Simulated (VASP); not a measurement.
P, 1 atom in the cell. It takes space group Pm-3m (No. 221, cubic). Conventional cell: a = 2.394 Å, b = 2.394 Å, c = 2.394 Å, α = 90.00°, β = 90.00°, γ = 90.00°. Within 3.2 Å of P (site symmetry m-3m) lie 6 P at 2.39 Å. This isn't the form of P at room conditions, which is orthorhombic.

| Item | Value |
| --- | --- |
| Program | VASP 6.6.1 |
| Task | relaxation of cell and atoms |
| Functional | PBEsol |
| Dispersion | D3(BJ) |
| Potentials or basis | VASP PAW PBE potentials, release 64 (P) |
| Cutoff | 500 eV |
| k mesh | 20 × 20 × 20 |
| Occupations | gaussian, width 0.1 eV |
| Spin | no spin polarisation |
| Target pressure | 1e-06 GPa |
| Dipole correction | no |
| Further INCAR settings | ALGO = Normal; EDIFF = 1e-07; IBRION = 2; EDIFFG = -0.004; NSW = 70; ISIF = 3 |

Potentials or basis: VASP PAW PBE potentials, release 64 (P).

Command:

```sh
$ cat potpaw_PBE.64/P/POTCAR > POTCAR
$ mpirun -np 1 vasp_std > vasp.out
```

Hardware: 1 thread of Intel Xeon 8481C, with other jobs on the host.

How long does it take, and how much memory?

Wall time 23 s on 1 thread of Intel Xeon 8481C, on a shared host, peak memory 0.14 GiB. Counts: scf iterations 10, k points 286, ion steps 1.
